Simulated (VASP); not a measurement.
# BiW (NiAs type) (P6_3/mmc) in VASP: notebook

The runs below take BiW (NiAs type) through single point, with PBE.

Everything below comes from runs of VASP 6.6.1. Logs are shortened: lines on timing, memory, paths and dates and some standing lists are left out, and cuts for length are marked.

### 1 The cell of the first run

Symmetry: P6_3/mmc, No. 194, hexagonal system. The conventional cell has a = 4.247 Å, b = 4.247 Å, c = 4.974 Å, α = 90.00°, β = 90.00°, γ = 120.00°. W (site symmetry -3m) has 2 W at 2.49 Å and 6 Bi at 2.75 Å within 3.3 Å. Bi (site symmetry -6m2) has 6 W at 2.75 Å and 6 Bi at 3.49 Å within 3.6 Å.

### 2 Single point, PBE

The input, INCAR:

```
PREC = Accurate
ENCUT = 520
EDIFF = 1E-6
ISMEAR = -1
SIGMA = 0.1
LREAL = F
LASPH = T
NELM = 60
ALGO = Normal
ISIF = 2
LWAVE = F
LCHARG = F
GGA = PE
NBANDS = 37
```

The input, KPOINTS:

```
Automatic mesh
0
Gamma
  9 9 5
```

The input, POSCAR:

```
BiW
1.0
    4.2467705855      0.0000000000      0.0000000000
   -2.1233852928      3.6778112111      0.0000000000
    0.0000000000      0.0000000000      4.9739409129
W Bi
2 2
Direct
    0.0000000000      0.0000000000      0.0000000000
    0.0000000000      0.0000000000      0.5000000000
    0.3333333333      0.6666666667      0.2500000000
    0.6666666667      0.3333333333      0.7500000000
```

Potentials or basis: VASP PAW PBE potentials, release 64 (W_sv, Bi_d).

The run is started by

```console
cat potpaw_PBE.64/W_sv/POTCAR potpaw_PBE.64/Bi_d/POTCAR > POTCAR
mpirun -np 1 vasp_std > vasp.out
```

OUTCAR:

```text
PREC = Accurate
   ENCUT = 520
   EDIFF = 1E-6
   ISMEAR = -1
   LREAL = F
   LASPH = T
   NELM = 60
   ISIF = 2
   GGA = PE

 ion  position               nearest neighbor table
   1  0.000  0.000  0.000-   2 2.49   2 2.49   4 2.75   3 2.75   4 2.75   3 2.75   4 2.75   3 2.75

   2  0.000  0.000  0.500-   1 2.49   1 2.49   4 2.75   3 2.75   4 2.75   3 2.75   4 2.75   3 2.75

   3  0.333  0.667  0.250-   1 2.75   2 2.75   1 2.75   2 2.75   1 2.75   2 2.75   4 3.49   4 3.49
                             4 3.49   4 3.49   4 3.49   4 3.49
   4  0.667  0.333  0.750-   1 2.75   2 2.75   1 2.75   2 2.75   1 2.75   2 2.75   3 3.49   3 3.49
                             3 3.49   3 3.49   3 3.49   3 3.49

  LATTYP: Found a hexagonal cell.
 ALAT       =     4.2467705855
 C/A-ratio  =     1.1712290110

  Lattice vectors:

 A1 = (   4.2467705855,   0.0000000000,   0.0000000000)
 A2 = (  -2.1233852928,   3.6778112111,   0.0000000000)
 A3 = (   0.0000000000,   0.0000000000,   4.9739409129)

Analysis of symmetry for initial positions (statically):
=====================================================================
 Subroutine PRICEL returns:
 Original cell was already a primitive cell.

 Routine SETGRP: Setting up the symmetry group for a
 hexagonal supercell.

 Subroutine GETGRP returns: Found 24 space group operations
 (whereof 12 operations were pure point group operations)
 out of a pool of 24 trial point group operations.

The static configuration has the point symmetry D_3d.
 The point group associated with its full space group is D_6h.

Analysis of symmetry for dynamics (positions and initial velocities):
=====================================================================
 Subroutine PRICEL returns:
 Original cell was already a primitive cell.

 Routine SETGRP: Setting up the symmetry group for a
 hexagonal supercell.

 Subroutine GETGRP returns: Found 24 space group operations
 (whereof 12 operations were pure point group operations)
 out of a pool of 24 trial point group operations.

The dynamic configuration has the point symmetry D_3d.
 The point group associated with its full space group is D_6h.

 Subroutine INISYM returns: Found 24 space group operations
 (whereof 12 operations are pure point group operations),
 and found     1 'primitive' translations

----------------------------------------------------------------------------------------

                                     Primitive cell

  volume of cell :      77.6871

  direct lattice vectors                    reciprocal lattice vectors
     4.246770586  0.000000000  0.000000000     0.235473045  0.135950426  0.000000000
    -2.123385293  3.677811211  0.000000000     0.000000000  0.271900852  0.000000000
     0.000000000  0.000000000  4.973940913     0.000000000  0.000000000  0.201047825

  length of vectors
     4.246770586  4.246770586  4.973940913     0.271900852  0.271900852  0.201047825

  position of ions in fractional coordinates (direct lattice)
     0.000000000  0.000000000  0.000000000
     0.000000000  0.000000000  0.500000000
     0.333333333  0.666666667  0.250000000
     0.666666667  0.333333333  0.750000000

  ion indices of the primitive-cell ions
   primitive index   ion index
                 1           1
                 2           2
                 3           3
                 4           4

----------------------------------------------------------------------------------------

 KPOINTS: Automatic mesh

Automatic generation of k-mesh.
 Grid dimensions read from file:
 generate k-points for:    9    9    5

 Generating k-lattice:

  Cartesian coordinates                     Fractional coordinates (reciprocal lattice)
     0.026163672  0.015105603  0.000000000     0.111111111 -0.000000000  0.000000000
     0.000000000  0.030211206  0.000000000     0.000000000  0.111111111  0.000000000
     0.000000000  0.000000000  0.040209565     0.000000000  0.000000000  0.200000000

  Length of vectors
     0.030211206  0.030211206  0.040209565

  Shift w.r.t. Gamma in fractional coordinates (k-lattice)
     0.000000000  0.000000000  0.000000000

 Subroutine IBZKPT returns following result:
 ===========================================

 Found     36 irreducible k-points:

 Following reciprocal coordinates:
            Coordinates               Weight
  0.000000  0.000000  0.000000      1.000000
  0.111111  0.000000  0.000000      6.000000
  0.222222  0.000000  0.000000      6.000000
  0.333333  0.000000  0.000000      6.000000
  0.444444  0.000000  0.000000      6.000000
  0.111111  0.111111  0.000000      6.000000
[... 16 lines left out ...]
  0.333333  0.222222  0.200000     24.000000
  0.333333  0.333333  0.200000      4.000000
 [... further k-points ...]
   k-points           NKPTS =     36   k-points in BZ     NKDIM =     36   number of bands    NBANDS=     37
   number of dos      NEDOS =    301   number of ions     NIONS =      4
   total plane-waves  NPLWV =  40960
   dimension x,y,z NGX =    32 NGY =   32 NGZ =   40
   dimension x,y,z NGXF=    64 NGYF=   64 NGZF=   80
   ions per type =               2   2
   NGX,Y,Z   is equivalent  to a cutoff of  12.53, 12.53, 13.37 a.u.
   NGXF,Y,Z  is equivalent  to a cutoff of  25.05, 25.05, 26.74 a.u.
 SYSTEM =  unknown system
   PREC   = accura    normal or accurate (medium, high low for compatibility)
   ISTART =      0    job   : 0-new  1-cont  2-samecut
   ICHARG =      2    charge: 1-file 2-atom 10-const
   ISPIN  =      1    spin polarized calculation?
   LNONCOLLINEAR =      F non collinear calculations
   LSORBIT =      F    spin-orbit coupling
   LASPH  =      T    aspherical Exc in radial PAW
   ENCUT  =  520.0 eV  38.22 Ry    6.18 a.u.   7.90  7.90  9.25*2*pi/ulx,y,z
   NELM   =     60;   NELMIN=  2; NELMDL= -5     # of ELM steps
   EDIFF  = 0.1E-05   stopping-criterion for ELM
   LREAL  =      F    real-space projection
   EDIFFG = 0.1E-04   stopping-criterion for IOM
   NSW    =      0    number of steps for IOM
   IBRION =     -1    ionic relax: 0-MD 1-quasi-New 2-CG
   NFREE  =      0    steps in history (QN), initial steepest desc. (CG)
   ISIF   =      2    stress and relaxation
   ISYM   =      2    0-nonsym 1-usesym 2-fastsym
   POTIM  = 0.5000    time-step for ionic-motion
   TEBEG  =    0.0;   TEEND  =   0.0 temperature during run
   PSTRESS=    0.0 pullay stress
   NELECT =      58.0000    total number of electrons
   NUPDOWN=      -1.0000    fix difference up-down
   EMIN   =  10.00;   EMAX   =-10.00  energy-range for DOS
   EFERMI =   0.00;   METHOD = LEGACY
   ISMEAR =    -1;   SIGMA  =   0.10  broadening in eV -4-tet -1-fermi 0-gaus
   EFERMI_NEDOS =   21; number of points for ismear=-14 and -15
   IALGO  =     38    algorithm
   IMIX   =      4    mixing-type and parameters
     AMIX     =   0.40;   BMIX     =  1.00
     AMIX_MAG =   1.60;   BMIX_MAG =  1.00
  volume/ion in A,a.u.               =      19.42       131.06
  Fermi-wavevector in a.u.,A,eV,Ry     =   1.485142  2.806511 30.009632  2.205646
  Thomas-Fermi vector in A             =   2.598590
   LORBIT       =      0    0 simple, 1 ext, 2 COOP (PROOUT), +10 PAW based schemes
   GGA     = PE    functional components
   LHFCALC =     F    Hartree Fock is set to
   AEXX    =    0.0000 exact exchange contribution
   IVDW    =     0    specifies the selected vdW correction
   LEPSILON=     F    determine dielectric tensor
   LRPA    =     F    only Hartree local field effects (RPA)
 non-spin polarized calculation
  energy-cutoff  :      520.00
  volume of cell :       77.69
 maximum number of plane-waves:      2118
 NGX is ok and might be reduce to    32

 number of electron      58.0000007 magnetization

 Free energy of the ion-electron system (eV)
  ---------------------------------------------------
  ext. energy  EPLUGINS =         0.00000000
  ---------------------------------------------------
  free energy    TOTEN  =       -28.03590709 eV

  energy without entropy =      -27.96978632  energy(sigma->0) =      -28.00284671

 E-fermi :  11.3505     XC(G=0): -12.4054

 val. band max:       11.3224662324   @ k =   0.2222   0.2222   0.0000
 cond. band min:      11.3721118849   @ k =   0.0000   0.0000   0.4000
 fundamental gap:      0.0496456525
 Fermi energy:        11.3505486254

 k-point     1 :       0.0000    0.0000    0.0000
  band No.  band energies     occupation
      1     -62.2001      2.00000
      2     -62.0097      2.00000
      3     -27.5566      2.00000
      4     -26.6176      2.00000
      5     -26.6176      2.00000
      6     -26.3502      2.00000
[... 29 lines left out ...]
     36      17.5787      0.00000
     37      17.5787      0.00000

 k-point     2 :       0.1111    0.0000    0.0000
  band No.  band energies     occupation
      1     -62.2001      2.00000
      2     -62.0097      2.00000
      3     -27.5560      2.00000
      4     -26.6195      2.00000
      5     -26.6176      2.00000
      6     -26.3511      2.00000
[... 29 lines left out ...]
     36      17.2154      0.00000
     37      17.8147      0.00000

 k-point     3 :       0.2222    0.0000    0.0000
  band No.  band energies     occupation
      1     -62.2000      2.00000
      2     -62.0097      2.00000
      3     -27.5546      2.00000
      4     -26.6245      2.00000
      5     -26.6176      2.00000
      6     -26.3533      2.00000
[... 29 lines left out ...]
     36      17.1017      0.00000
     37      17.2503      0.00000

 k-point     4 :       0.3333    0.0000    0.0000
  band No.  band energies     occupation
      1     -62.1999      2.00000
      2     -62.0097      2.00000
      3     -27.5531      2.00000
      4     -26.6300      2.00000
      5     -26.6175      2.00000
      6     -26.3558      2.00000
[... 29 lines left out ...]
     36      17.8788      0.00000
     37      17.9619      0.00000
[... 683 lines left out ...]
      1     -62.1819      2.00000
      2     -62.0280      2.00000
      3     -27.3744      2.00000
      4     -26.6042      2.00000
      5     -26.5957      2.00000
      6     -26.3832      2.00000
[... 29 lines left out ...]
     36      16.6330      0.00000
     37      18.5879      0.00000

 k-point    23 :       0.3333    0.2222    0.2000
  band No.  band energies     occupation
      1     -62.1819      2.00000
      2     -62.0280      2.00000
      3     -27.3737      2.00000
      4     -26.6050      2.00000
      5     -26.5976      2.00000
      6     -26.3842      2.00000
[... 29 lines left out ...]
     36      16.4424      0.00000
     37      18.6120      0.00000

 k-point    24 :       0.3333    0.3333    0.2000
  band No.  band energies     occupation
      1     -62.1819      2.00000
      2     -62.0280      2.00000
      3     -27.3734      2.00000
      4     -26.6018      2.00000
      5     -26.6018      2.00000
      6     -26.3837      2.00000
[... 29 lines left out ...]
     36      15.8231      0.00000
     37      18.7070      0.00000

 [... further k-points ...]
[... 5 lines left out ...]
  --------------------------------------------------------------------------------------
  -------------------------------------------------------------------------------------
  Total       18.5244936     18.5244936     18.7880502     -0.0000000      0.0000000      0.0000000
  in kB      382.0393273    382.0393273    387.4747800     -0.0000000      0.0000000      0.0000000
  external PRESSURE =     383.8511449 kB  Pullay stress =       0.0000000 kB

 VOLUME and BASIS-vectors are now :
 -----------------------------------------------------------------------------
  energy-cutoff  :      520.00
  volume of cell :       77.69
      direct lattice vectors                 reciprocal lattice vectors
     4.246770586  0.000000000  0.000000000     0.235473045  0.135950426  0.000000000
    -2.123385293  3.677811211  0.000000000     0.000000000  0.271900852  0.000000000
     0.000000000  0.000000000  4.973940913     0.000000000  0.000000000  0.201047825

 POSITION                                       TOTAL-FORCE (eV/Angst)
 -----------------------------------------------------------------------------------
      0.00000      0.00000      0.00000        -0.000000      0.000000      0.000000
      0.00000      0.00000      2.48697        -0.000000      0.000000      0.000000
     -0.00000      2.45187      1.24349         0.000000      0.000000     -0.000000
      2.12339      1.22594      3.73046        -0.000000     -0.000000      0.000000
 -----------------------------------------------------------------------------------
    total drift:                                0.000000     -0.000000      0.000000

  FREE ENERGIE OF THE ION-ELECTRON SYSTEM (eV)
  ---------------------------------------------------
  free  energy   TOTEN  =       -28.0359070908 eV

  energy  without entropy=      -27.9697863214  energy(sigma->0) =      -28.00284671
```

It took 60 s on 1 thread of Intel Xeon Platinum 8259CL at 2.50GHz (Skylake/Cascade Lake), shared host; peak memory 0.24 GiB.

What came out:

```yaml
Free_energy: -28.0359 eV
Pressure: 38.4 GPa
Band_gap_on_the_k_mesh: zero (bands 29 and 30 overlap by 1.21 eV)
```

Stress tensor (GPa, compression positive):
```
38.20  0.00  0.00
 0.00 38.20  0.00
 0.00  0.00 38.75
```

Caveat: the cell stands under pressure; spin-orbit coupling is left out, which moves the levels of the heavy elements.

### 3 Single point, PBE

The input, INCAR:

```
ALGO = Normal
EDIFF = 1E-7
ENCUT = 520
GGA = PE
ISIF = 2
ISMEAR = -1
LASPH = True
LCHARG = True
LELF = True
LREAL = False
LVHAR = True
LWAVE = False
NBANDS = 37
NELM = 60
PREC = Accurate
SIGMA = 0.1
```

The input, KPOINTS:

```
k-points
0
Gamma
  9 9 5
```

POSCAR, as its differences from that of step 2:

```diff
@@ -3,3 +3,3 @@
     4.2467705855      0.0000000000      0.0000000000
-   -2.1233852928      3.6778112111      0.0000000000
+   -2.1233852928      3.6778112110      0.0000000000
     0.0000000000      0.0000000000      4.9739409129
```

Potentials or basis: VASP PAW PBE potentials, release 64 (W_sv, Bi_d).

The run is started by

```console
cat potpaw_PBE.64/W_sv/POTCAR potpaw_PBE.64/Bi_d/POTCAR > POTCAR
mpirun -np 1 vasp_std > vasp.out
```

It took 72 s on 1 thread of Intel Xeon Platinum 8259CL at 2.50GHz (Skylake/Cascade Lake), shared host; peak memory 0.24 GiB.

It converged, with:

```
Free energy            : -28.0359 eV
Pressure               : 38.4 GPa
Band gap on the k mesh : zero (bands 29 and 30 overlap by 1.21 eV)
```

Stress tensor (GPa, compression positive):
```
38.21  0.00  0.00
 0.00 38.21  0.00
 0.00  0.00 38.75
```

Levels at points of the mesh, in eV from the Fermi level:
```csv
k point,band 26,band 27,band 28,band 29,band 30,band 31,band 32,band 33
"(0.00, 0.00, 0.00)",-2.70,0.05,0.05,0.84,0.84,2.49,3.51,3.69
```

Caveat: the cell stands under pressure; spin-orbit coupling is left out, which moves the levels of the heavy elements.

The gap in the log of VASP goes by the Fermi energy; the results here count the filled bands.